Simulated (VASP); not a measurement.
**Sn3SbSe: single point with PBE**

Crystal: Sn3SbSe.

```
Sn Sb Se
1.0
     5.76238    0.00000    0.00000
     0.00000    5.76238    0.00000
     0.00000    0.00000    5.76238
Sn Sb Se
3 1 1
Cartesian
  0.0000 2.8812 2.8812
  2.8812 0.0000 2.8812
  2.8812 2.8812 0.0000
  2.8812 2.8812 2.8812
  0.0000 0.0000 0.0000
```

The cell was generated, and may not be a known phase.

```json
{
  "Program": "VASP 6.6.1",
  "Task": "single point",
  "Functional": "PBE",
  "Potentials or basis": "VASP PAW PBE potentials, release 64 (Sn_d, Sb, Se)",
  "Cutoff": "520 eV",
  "k mesh": "8 × 8 × 8",
  "Occupations": "gaussian, width 0.1 eV",
  "Spin": "no spin polarisation"
}
```

| Item | Value |
| --- | --- |
| Pressure | 0.0 GPa |
| Band gap on the k mesh | zero (an odd number of electrons rules out a gap without spin polarisation) |

Levels at points of the mesh, in eV from the Fermi level:
| k point | band 22 | band 23 | band 24 | band 25 | band 26 | band 27 | band 28 | band 29 | band 30 | band 31 |
| --- | --- | --- | --- | --- | --- | --- | --- | --- | --- | --- |
| (0.00, 0.00, 0.00) | -4.57 | -4.57 | -1.48 | -1.48 | -1.48 | 0.93 | 0.93 | 0.93 | 1.85 | 1.85 |
| (0.50, 0.00, 0.00) | -4.33 | -1.75 | -1.75 | -1.12 | -0.35 | 0.17 | 0.63 | 0.63 | 0.94 | 0.94 |
| (0.50, 0.50, 0.00) | -1.76 | -1.74 | -1.74 | -1.35 | -0.17 | -0.17 | 0.30 | 0.30 | 1.00 | 1.98 |
| (0.50, 0.50, 0.50) | -2.85 | -2.85 | 0.40 | 0.40 | 0.40 | 0.96 | 0.96 | 0.96 | 1.05 | 1.05 |

It took 100 s on 1 thread of Intel(R) Xeon(R) 6975P-C (Granite Rapids), on a shared host, peak memory 0.45 GiB.

Caveat: spin-orbit coupling is left out, which moves the levels of the heavy elements.
